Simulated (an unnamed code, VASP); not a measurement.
## TaTe in VASP and in the unnamed code

INCAR

```
PREC = Accurate ; ENCUT = 520
EDIFF = 1E-7 ; ISMEAR = 0
SIGMA = 0.05 ; LREAL = F
LASPH = T ; NELM = 150
ALGO = Normal ; ISIF = 2
LWAVE = F ; LCHARG = F
ISPIN = 2 ; MAGMOM = 0.13 0
LORBIT = 11 ; LMAXMIX = 4
GGA = PE ; NBANDS = 20
```

KPOINTS

```
regular mesh
0
Gamma
  10 10 10
```

The input POSCAR:

```
TaTe
1.0
   -0.0135281831      2.8492700976      2.8375859755
    2.8724460636     -0.0335658289      2.8576236213
    2.8308680063      2.8277296861      0.0080122284
Ta Te
1 1
Direct
    0.5009484615      0.5127938376      0.4896464107
   -0.0009484615     -0.0127938376      0.0103535893
```

Input for the unnamed code:

```yaml
crystal:
  lattice:
    - [-0.0135281831, 2.8492700976, 2.8375859755]
    - [2.8724460636, -0.0335658289, 2.8576236213]
    - [2.8308680063, 2.8277296861, 0.0080122284]
  atoms:
    - { symbol: Ta, position: [0.5009484615, 0.5127938376, 0.4896464107], spin: 0.13 }
    - { symbol: Te, position: [-0.0009484615, -0.0127938376, 0.0103535893] }
basis:
  ecutwfc: 420
  ecutrho_ratio: 4
kpoints:
  mp_grid: { grid: [10, 10, 10] }
hamiltonian:
  xc: pbe
scf:
  occupations: { method: gaussian, width: 0.05 }
output:
  forces: true
  stress: true
  eigenvalues: true
  populations: true
magnetization:
  spin_polarized: true
```

Change from the starting cell: all atoms moved at random (sigma 0.06 Å), cell strained at random (1 %).

Alike in both runs: task single point; functional PBE; k mesh 10 × 10 × 10; occupations gaussian, width 0.05 eV; collinear spin.

|  | VASP | unnamed code |
| --- | --- | --- |
| version | VASP 6.6.1 | unnamed code |
| potentials or method | VASP PAW PBE potentials, release 64 (Ta_pv, Te), cutoff 520 eV | scalar-relativistic, plane waves, PAW |
| valence electrons in the cell | 17 | 29 |

|  | VASP | unnamed code | unnamed code less VASP |
| --- | --- | --- | --- |
| gap on the k mesh at the Fermi level (eV) | none | none | - |
| pressure (GPa) | -0.1 | -0.1 | -0.05 |
| traceless stress, the component that is largest in VASP (GPa) | 1.13 | 1.13 | +0.001 |
| rms of the force components (eV/Å) | 0.172 | 0.174 | +0.0013 |
| net moment per atom (μB) | 0.06 | 0.06 | +0.003 |
| size of the moment on the site where the two differ most (μB) | 0.09 | 0.08 | -0.004 |

Site moments also hang on the region over which each program counts them. Atom by atom the forces differ by 0.002 eV/Å (rms over components). A gap of «none» marks a metal or a gap that the smearing closes. VASP's potentials hold 17 valence electrons a cell and the unnamed code's 29, so a difference there can come from the potentials and not from the codes.

Neither program's run includes spin-orbit coupling.

Run times:

|  | VASP | unnamed code |
| --- | --- | --- |
| wall time | not given | 76 s |
| run on | 1 core | 2 threads |
| processor | virtual AMD Turin | Arm Neoverse V2 |
| launch command | `mpirun -np 1 vasp_std > vasp.out` | `dft run input.yaml --threads 2 --pin off --max-ram 2662MiB --backend cpu --events-out ev --progress --plain --runs-dir out` |

Each time is that of a single run on a shared host, so it is rough. A time includes anything else that the run computed. The unnamed code was a development build.
